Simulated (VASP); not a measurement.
# SiGe in VASP: a series of runs

The runs below take SiGe through single point, with PBE.

Everything below comes from runs of VASP 6.6.1. Logs are shortened: lines on timing, memory, paths and dates and some standing lists are left out, and cuts for length are marked.

**1. The cell of the first run**

The cell holds a slab with vacuum, 2 atoms: a = 4.099 Å, b = 4.099 Å, c = 28.000 Å, α = 90.00°, β = 90.00°, γ = 120.00°.

**2. Single point, PBE**

Input file INCAR:

```
PREC = Accurate
ENCUT = 410
EDIFF = 1E-6
ISMEAR = 0
SIGMA = 0.1
LREAL = F
LASPH = T
NELM = 120
ALGO = Normal
ISIF = 2
LWAVE = F
LCHARG = F
LDIPOL = T
IDIPOL = 3
DIPOL = 0.5 0.5 0.500
GGA = PE
NBANDS = 16
GGA_COMPAT = F
NELMDL = -8
```

Input file KPOINTS:

```
regular mesh
0
Gamma
  12 12 1
```

Input file POSCAR:

```
SiGe
1.0
    4.0990000000      0.0000000000      0.0000000000
   -2.0495000000      3.5498381301      0.0000000000
    0.0000000000      0.0000000000     28.0000000000
Si Ge
1 1
Direct
    0.3333333333      0.6666666667      0.5000000000
    0.6666666667      0.3333333333      0.5000000000
```

Potentials or basis: VASP PAW PBE potentials, release 64 (Si, Ge_d).

On the command line:

```console
$ cat potpaw_PBE.64/Si/POTCAR potpaw_PBE.64/Ge_d/POTCAR > POTCAR
$ mpirun -np 1 vasp_std > vasp.out
```

OUTCAR:

```text
PREC = Accurate
   ENCUT = 410
   EDIFF = 1E-6
   ISMEAR = 0
   LREAL = F
   LASPH = T
   NELM = 120
   ISIF = 2
   GGA = PE
   NELMDL = -8

 ion  position               nearest neighbor table
   1  0.333  0.667  0.500-   2 2.37   2 2.37   2 2.37
   2  0.667  0.333  0.500-   1 2.37   1 2.37   1 2.37

  LATTYP: Found a hexagonal cell.
 ALAT       =     4.0990000000
 C/A-ratio  =     6.8309343742

  Lattice vectors:

 A1 = (   4.0990000000,   0.0000000000,   0.0000000000)
 A2 = (  -2.0495000000,   3.5498381301,   0.0000000000)
 A3 = (   0.0000000000,   0.0000000000,  28.0000000000)

Analysis of symmetry for initial positions (statically):
=====================================================================
 Subroutine PRICEL returns:
 Original cell was already a primitive cell.

 Routine SETGRP: Setting up the symmetry group for a
 hexagonal supercell.

 Subroutine GETGRP returns: Found 12 space group operations
 (whereof 12 operations were pure point group operations)
 out of a pool of 24 trial point group operations.

The static configuration has the point symmetry D_3h.

Analysis of symmetry for dynamics (positions and initial velocities):
=====================================================================
 Subroutine PRICEL returns:
 Original cell was already a primitive cell.

 Routine SETGRP: Setting up the symmetry group for a
 hexagonal supercell.

 Subroutine GETGRP returns: Found 12 space group operations
 (whereof 12 operations were pure point group operations)
 out of a pool of 24 trial point group operations.

The dynamic configuration has the point symmetry D_3h.

 Subroutine INISYM returns: Found 12 space group operations
 (whereof 12 operations are pure point group operations),
 and found     1 'primitive' translations

----------------------------------------------------------------------------------------

                                     Primitive cell

  volume of cell :     407.4220

  direct lattice vectors                    reciprocal lattice vectors
     4.099000000  0.000000000  0.000000000     0.243961942  0.140851493  0.000000000
    -2.049500000  3.549838130  0.000000000     0.000000000  0.281702986  0.000000000
     0.000000000  0.000000000 28.000000000     0.000000000  0.000000000  0.035714286

  length of vectors
     4.099000000  4.099000000 28.000000000     0.281702986  0.281702986  0.035714286

  position of ions in fractional coordinates (direct lattice)
     0.333333333  0.666666667  0.500000000
     0.666666667  0.333333333  0.500000000

  ion indices of the primitive-cell ions
   primitive index   ion index
                 1           1
[... 75 lines left out ...]
   POTIM  = 0.5000    time-step for ionic-motion
   TEBEG  =    0.0;   TEEND  =   0.0 temperature during run
   PSTRESS=    0.0 pullay stress
   NELECT =      18.0000    total number of electrons
   NUPDOWN=      -1.0000    fix difference up-down
   EMIN   =  10.00;   EMAX   =-10.00  energy-range for DOS
   EFERMI =   0.00;   METHOD = LEGACY
   ISMEAR =     0;   SIGMA  =   0.10  broadening in eV -4-tet -1-fermi 0-gaus
   EFERMI_NEDOS =   21; number of points for ismear=-14 and -15
   IALGO  =     38    algorithm
   IMIX   =      4    mixing-type and parameters
     AMIX     =   0.40;   BMIX     =  1.00
     AMIX_MAG =   1.60;   BMIX_MAG =  1.00
  volume/ion in A,a.u.               =     203.71      1374.71
  Fermi-wavevector in a.u.,A,eV,Ry     =   0.578741  1.093662  4.557149  0.334941
  Thomas-Fermi vector in A             =   1.622169
   LORBIT       =      0    0 simple, 1 ext, 2 COOP (PROOUT), +10 PAW based schemes
   GGA     = PE    functional components
   LHFCALC =     F    Hartree Fock is set to
   AEXX    =    0.0000 exact exchange contribution
   IVDW    =     0    specifies the selected vdW correction
   LEPSILON=     F    determine dielectric tensor
   LRPA    =     F    only Hartree local field effects (RPA)
 non-spin polarized calculation
 Gauss-broadening in eV      SIGMA  =   0.10
  energy-cutoff  :      410.00
  volume of cell :      407.42
 maximum number of plane-waves:      7722
 NGX is ok and might be reduce to    28
   NGX = 13   NGY = 13   NGZ = 93

 number of electron      18.0000007 magnetization

 dipolmoment           0.000000      0.000000      0.000000 electrons x Angstroem

 Free energy of the ion-electron system (eV)
  ---------------------------------------------------
  ext. energy  EPLUGINS =         0.00000000
  ---------------------------------------------------
  free energy    TOTEN  =        -8.58169443 eV

  energy without entropy =       -8.58028620  energy(sigma->0) =       -8.58099032

 E-fermi :  -3.4840     XC(G=0):  -1.5476

 val. band max:       -3.9515083714   @ k =   0.3333   0.2500   0.0000
 cond. band min:      -3.4449556772   @ k =   0.3333   0.3333   0.0000
 fundamental gap:      0.5065526942
 Fermi energy:        -3.4840243552

 k-point     1 :       0.0000    0.0000    0.0000
  band No.  band energies     occupation
      1     -28.4457      2.00000
      2     -28.4337      2.00000
      3     -28.4337      2.00000
      4     -28.4150      2.00000
      5     -28.4149      2.00000
      6     -14.9130      2.00000
[... 338 lines left out ...]
      3     -28.4289      2.00000
      4     -28.4165      2.00000
      5     -28.4162      2.00000
      6     -12.4507      2.00000
[... 8 lines left out ...]
     15       3.5551      0.00000
     16       3.5847      0.00000

------------------------ aborting loop because EDIFF is reached ----------------------------------------

 vacuum level on the upper side and lower side of the slab       (xc-potential included)        -0.007        -0.007

  FORCE on cell =-STRESS in cart. coord.  units (eV):
  Direction    XX          YY          ZZ          XY          YZ          ZX
  --------------------------------------------------------------------------------------
  -------------------------------------------------------------------------------------
  Total       -2.2111255     -2.2111255     -0.0561331      0.0000000      0.0000000      0.0000000
  in kB       -8.6951982     -8.6951982     -0.2207419      0.0000000      0.0000000      0.0000000
  external PRESSURE =      -5.8703794 kB  Pullay stress =       0.0000000 kB

 VOLUME and BASIS-vectors are now :
 -----------------------------------------------------------------------------
  energy-cutoff  :      410.00
  volume of cell :      407.42
      direct lattice vectors                 reciprocal lattice vectors
     4.099000000  0.000000000  0.000000000     0.243961942  0.140851493  0.000000000
    -2.049500000  3.549838130  0.000000000     0.000000000  0.281702986  0.000000000
     0.000000000  0.000000000 28.000000000     0.000000000  0.000000000  0.035714286

 POSITION                                       TOTAL-FORCE (eV/Angst)
 -----------------------------------------------------------------------------------
     -0.00000      2.36656     14.00000        -0.000000      0.000000      0.000000
      2.04950      1.18328     14.00000         0.000000      0.000000      0.000000
 -----------------------------------------------------------------------------------
    total drift:                               -0.000003      0.000002      0.000000

  FREE ENERGIE OF THE ION-ELECTRON SYSTEM (eV)
  ---------------------------------------------------
  free  energy   TOTEN  =        -8.5816944339 eV

  energy  without entropy=       -8.5802861969  energy(sigma->0) =       -8.58099032

 vacuum level on the upper side and lower side of the slab         1.083         1.083
```

stdout:

```text
POSCAR found type information on POSCAR SiGe
 POSCAR found :  2 types and       2 ions
 scaLAPACK will be used
 LDA part: xc-table for (Slater+PW92), standard interpolation
 POSCAR, INCAR and KPOINTS ok, starting setup
 FFT: planning ... GRIDC
 FFT: planning ... GRID_SOFT
 FFT: planning ... GRID
 WAVECAR not read
 entering main loop
```

Wall time 2.8 min (1 thread of Intel Xeon 8481C, shared host); peak memory 0.41 GiB.

Results:

```
Free energy            : -8.5817 eV
Band gap on the k mesh : zero (bands 9 and 10 overlap by 0.73 eV)
```

Levels at points of the mesh, in eV from the Fermi level:
```tsv
k point	band 6	band 7	band 8	band 9	band 10	band 11	band 12	band 13
(0.00, 0.00, 0.00)	-11.43	-2.78	-1.78	-1.78	-0.69	2.72	2.72	3.26
(0.50, 0.00, 0.00)	-9.58	-7.65	-3.07	-0.87	0.37	0.81	5.83	6.30
```

**3. Single point, PBE**

This run uses another cell than the first one.

Input file INCAR:

```
PREC     = Accurate       # precision mode
ENCUT    = 410            # plane-wave cutoff, eV
EDIFF    = 1E-6           # SCF threshold, eV
ISMEAR   = 0              # smearing method
SIGMA    = 0.1            # smearing width, eV
LREAL    = F              # projectors in reciprocal space
LASPH    = T              # aspherical terms in the spheres
NELM     = 120            # most SCF steps
ALGO     = Normal         # electronic algorithm
ISIF     = 2              # what is computed and relaxed
LWAVE    = F              # write WAVECAR
LCHARG   = T              # write CHGCAR
LDIPOL   = T            
IDIPOL   = 3            
DIPOL    = 0.5 0.5 0.500
GGA      = PE             # functional
LELF     = T              # ELF
LVHAR    = T            
LVACPOTAV= T            
NBANDS   = 16             # bands
GGA_COMPAT= F            
NELMDL   = -8
```

KPOINTS is that of step 2.

Input file POSCAR:

```
SiGe
1.0
    3.7950000000      0.0000000000      0.0000000000
   -1.8975000000      3.2865664074      0.0000000000
    0.0000000000      0.0000000000     28.0000000000
Si Ge
1 1
Direct
    0.3333333333      0.6666666667      0.5000000000
    0.6666666667      0.3333333333      0.5000000000
```

Potentials or basis: VASP PAW PBE potentials, release 64 (Si, Ge_d).

On the command line:

```console
$ cat potpaw_PBE.64/Si/POTCAR potpaw_PBE.64/Ge_d/POTCAR > POTCAR
$ mpirun -np 1 vasp_std > vasp.out
```

It took 2.7 min on 1 thread of Intel Xeon 8481C, shared host; peak memory 0.4 GiB.

It converged, with:

| Item | Value |
| --- | --- |
| Free energy | -8.4312 eV |
| Band gap on the k mesh | 0.04 eV |

Levels at points of the mesh, in eV from the valence-band top:
```tsv
k point	band 7	band 8	band 9	band 10	band 11	band 12
(0.00, 0.00, 0.00)	-3.46	-1.59	-1.59	1.49	3.03	3.15
(0.50, 0.00, 0.00)	-8.13	-3.24	-1.09	0.79	0.89	6.04
```

Caveat: semilocal functionals underestimate gaps, and a narrow one can read as zero.

**4. Single point, PBE**

This run uses another cell than the first one.

Input file INCAR:

```
PREC     = Accurate       # precision mode
ENCUT    = 410            # plane-wave cutoff, eV
EDIFF    = 1E-6           # SCF threshold, eV
ISMEAR   = 0              # smearing method
SIGMA    = 0.1            # smearing width, eV
LREAL    = False          # projectors in reciprocal space
LASPH    = True           # aspherical terms in the spheres
NELM     = 120            # most SCF steps
ALGO     = Normal         # electronic algorithm
ISIF     = 2              # what is computed and relaxed
LWAVE    = False          # write WAVECAR
LCHARG   = False          # write CHGCAR
LDIPOL   = True         
IDIPOL   = 3            
DIPOL    = 0.5 0.5 0.500
GGA      = PE             # functional
NBANDS   = 16             # bands
GGA_COMPAT= False        
NELMDL   = -8
```

KPOINTS is that of step 3.

Input file POSCAR:

```
SiGe
1.0
    3.7440000000      0.0000000000      0.0000000000
   -1.8720000000      3.2423991118      0.0000000000
    0.0000000000      0.0000000000     28.0000000000
Si Ge
1 1
Direct
    0.3333333333      0.6666666667      0.5000000000
    0.6666666667      0.3333333333      0.5000000000
```

On the command line:

```console
$ cat potpaw_PBE.64/Si/POTCAR potpaw_PBE.64/Ge_d/POTCAR > POTCAR
$ mpirun -np 1 vasp_std > vasp.out
```

Wall time 3 min (1 thread of Intel Xeon 8481C, shared host); peak memory 0.38 GiB.

It converged, with:

```
Free energy            : -8.2769 eV
Band gap on the k mesh : 0.06 eV
```

Levels at points of the mesh, in eV from the valence-band top:
```csv
k point,band 5,band 6,band 7,band 8,band 9,band 10,band 11,band 12,band 13,band 14
"(0.00, 0.00, 0.00)",-24.72,-12.60,-3.57,-1.52,-1.52,1.91,3.02,3.26,3.26,4.15
"(0.50, 0.00, 0.00)",-24.72,-10.17,-8.20,-3.24,-1.11,0.80,1.00,6.09,6.64,7.34
```

Caveat: semilocal functionals underestimate gaps, and a narrow one can read as zero.

**5. Single point, PBE**

This run uses another cell than the first one.

Input file INCAR:

```
PREC = Accurate
ENCUT = 410
EDIFF = 1E-6
ISMEAR = 0
SIGMA = 0.1
LREAL = False
LASPH = True
NELM = 120
ALGO = Normal
ISIF = 2
LWAVE = False
LCHARG = True
LDIPOL = True
IDIPOL = 3
DIPOL = 0.5 0.5 0.500
GGA = PE
LELF = True
LVHAR = True
LVACPOTAV = True
NBANDS = 16
GGA_COMPAT = False
NELMDL = -8
```

Input file KPOINTS:

```
Automatic mesh
0
Gamma
  12 12 1
```

Input file POSCAR:

```
SiGe
1.0
    3.9970000000      0.0000000000      0.0000000000
   -1.9985000000      3.4615035389      0.0000000000
    0.0000000000      0.0000000000     28.0000000000
Si Ge
1 1
Direct
    0.3333333333      0.6666666667      0.5000000000
    0.6666666667      0.3333333333      0.5000000000
```

On the command line:

```console
$ cat potpaw_PBE.64/Si/POTCAR potpaw_PBE.64/Ge_d/POTCAR > POTCAR
$ mpirun -np 1 vasp_std > vasp.out
```

Wall time 1.9 min (1 thread of Intel Xeon 8481C, shared host); peak memory 0.42 GiB.

Results (log left out):

- Free energy: -8.6446 eV
- Band gap on the k mesh: zero (bands 9 and 10 overlap by 0.05 eV)
- Work function of the upper face: 4.52 eV
- Work function of the lower face: 4.52 eV

Levels at points of the mesh, in eV from the Fermi level:
```tsv
k point	band 7	band 8	band 9	band 10	band 11	band 12
(0.00, 0.00, 0.00)	-3.00	-1.75	-1.75	-0.03	2.84	2.84
(0.50, 0.00, 0.00)	-7.81	-3.15	-0.95	0.52	0.80	5.89
```

**6. Summary**

| cell | gap on the mesh (eV) |
| --- | --- |
| a = 4.099, b = 4.099, c = 28.000 Å, angles 90.0, 90.0, 120.0°, 2 atoms | none |
| a = 3.795, b = 3.795, c = 28.000 Å, angles 90.0, 90.0, 120.0°, 2 atoms | 0.04 |
| a = 3.744, b = 3.744, c = 28.000 Å, angles 90.0, 90.0, 120.0°, 2 atoms | 0.06 |
| a = 3.997, b = 3.997, c = 28.000 Å, angles 90.0, 90.0, 120.0°, 2 atoms | none |

Alike in all rows: task single point; level PBE; potentials or basis VASP PAW PBE potentials, release 64 (Si, Ge_d); no spin polarisation; k mesh 12 × 12 × 1; cutoff (eV) 410; smearing gaussian 0.1 eV.

Caveats: semilocal functionals underestimate gaps, and a narrow one can read as zero (at least some runs).

Total energies depend on the potentials used, so only differences within one code and one set of settings carry meaning.

The gap in the log of VASP goes by the Fermi energy; the results here count the filled bands.